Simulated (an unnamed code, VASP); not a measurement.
**One calculation of WSeS, two programs**

INCAR

```
SYSTEM = WSeS
PREC = Accurate
ENCUT = 400
EDIFF = 1E-6
ISMEAR = 0
SIGMA = 0.04
LREAL = .FALSE.
LASPH = .TRUE.
NELM = 120
ALGO = Normal
ISIF = 2
LWAVE = .FALSE.
LCHARG = .FALSE.
LDIPOL = .TRUE.
IDIPOL = 3
DIPOL = 0.5 0.5 0.620
GGA = PS
IVDW = 12
NBANDS = 20
GGA_COMPAT = .FALSE.
NELMDL = -8
```

File KPOINTS:

```
regular mesh
0
G
  12 12 1
  0 0 0
```

File POSCAR:

```
WSeS
1.0
    3.1525919908      0.0000000000      0.0000000000
   -1.5762959954      2.7302247519      0.0000000000
    0.0000000000      0.0000000000     24.5400000000
S W Se
1 1 1
Direct
    0.3333333333      0.6666666667      0.5540474928
    0.6666666667      0.3333333333      0.6171604638
    0.3333333333      0.6666666667      0.6873572738
```

Input for the unnamed code:

```yaml
crystal:
  lattice:
    - [3.1525919908, 0.0, 0.0]
    - [-1.5762959954, 2.7302247519, 0.0]
    - [0.0, 0.0, 24.54]
  atoms:
    - { symbol: S, position: [0.3333333333, 0.6666666667, 0.5540474928] }
    - { symbol: W, position: [0.6666666667, 0.3333333333, 0.6171604638] }
    - { symbol: Se, position: [0.3333333333, 0.6666666667, 0.6873572738] }
basis:
  ecutwfc: 420
kpoints:
  mp_grid: { grid: [12, 12, 1] }
hamiltonian:
  xc: pbesol
  dispersion: d3bj
  pseudopotentials: { kind: paw, paw: { folder: soft_1 } }
scf:
  occupations: { method: gaussian, width: 0.04 }
  n_extra_bands: 7
  max_iter: 160
output:
  forces: true
  eigenvalues: true
  write_density: true
  write_potential: true
  elf: true
  volumetric_format: npy
efield:
  axis: 3
  dipole_correction: true
```

Alike in both runs: task single point; functional PBEsol; dispersion D3(BJ); k mesh 12 × 12 × 1; occupations gaussian, width 0.04 eV; no spin polarisation.

|  | VASP | unnamed code |
| --- | --- | --- |
| version | VASP 6.6.1 | unnamed code |
| potentials or method | VASP PAW PBE potentials, release 64 (S, W_sv, Se), cutoff 400 eV | scalar-relativistic, plane waves, PAW |
| valence electrons in the cell | 26 | 36 |

```csv
,VASP,unnamed code,unnamed code less VASP
gap on the k mesh at the Fermi level (eV),1.75,1.75,-0.001
least direct gap on the mesh (eV),2.08,2.08,+0.001
rms of the force components (eV/Å),0.041,0.019,-0.0222
```

VASP's potentials were made for PBE, not for PBEsol, and the unnamed code warns of the same on its side. Atom by atom the forces differ by 0.028 eV/Å (rms over components). VASP's potentials hold 26 valence electrons a cell and the unnamed code's 36, so a difference there can come from the potentials and not from the codes.

Spin-orbit coupling is off throughout.

Run times:

|  | unnamed code | VASP |
| --- | --- | --- |
| wall time | 6.6 s | not given |
| run on | 2 threads | 1 core |
| processor | Intel Xeon Platinum 8488C (Sapphire Rapids) | Intel Xeon Platinum 8259CL (Skylake/Cascade Lake) |
| launch command | `dft run input.yaml --threads 2 --pin off --max-ram 5120MiB --backend cpu --events-out ev --progress --plain --runs-dir out` | `mpirun -np 1 vasp_std > vasp.out` |

Each run was timed once on a host shared with other jobs, which can slow it. A run may also have computed things that aren't shown. The unnamed code was a development build. These times show the scale of the cost.
